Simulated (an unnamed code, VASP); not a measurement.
## Two plane-wave programs on SiNi

```
Si Ni
1.0
     0.00000    3.39706    5.59850
     5.13841    0.00000    5.59850
     5.13841    3.39706    0.00000
Si Ni
8 8
Cartesian
  4.2181 2.5478 3.2798
  9.3566 5.9449 8.8783
  0.9203 0.8493 2.3187
  6.0587 4.2463 7.9172
  6.7874 2.5478 5.1179
  1.6489 2.5478 5.1179
  8.6279 4.2463 6.0791
  3.4895 4.2463 6.0791
  2.6124 0.8493 3.8550
  7.7508 4.2463 9.4535
  2.5260 2.5478 1.7435
  7.6644 5.9449 7.3420
  5.1816 0.8493 4.5428
  5.1816 4.2463 4.5428
  5.0952 2.5478 6.6542
  5.0952 5.9449 6.6542
```

Alike in both runs: task single point; functional PBE; k mesh 4 × 4 × 4; occupations methfessel-paxton of order 1, width 0.1 eV; no spin polarisation.

|  | VASP | unnamed code |
| --- | --- | --- |
| version | VASP 6.6.1 | unnamed code |
| potentials or method | VASP PAW PBE potentials, release 64 (Si, Ni) | plane-wave PAW DFT |
| plane-wave cutoff (eV) | 600 | 420 |
| valence electrons in the cell | 112 | 176 |

```tsv
	VASP	unnamed code	unnamed code less VASP
rms of the force components (eV/Å)	0.008	0.006	-0.0028
```

Atom by atom the forces differ by 0.005 eV/Å (rms over components). VASP's potentials hold 112 valence electrons a cell and the unnamed code's 176, so a difference there can come from the potentials and not from the codes.

Time and hardware:

|  | VASP | unnamed code |
| --- | --- | --- |
| wall time | not given | 10 s |
| run on | 1 core | 4 threads |
| processor | virtual AMD Turin | Arm Neoverse N1 |
| launch command | `mpirun -np 1 vasp_std > vasp.out` | `dft run input.yaml --threads 4 --pin off --max-ram 9420MiB --backend cpu --events-out ev --progress --plain --runs-dir out` |

Each run was timed once on a shared host, so it is rough. A time includes anything else that the run computed. The unnamed code was a development build. These times show the scale of the cost.
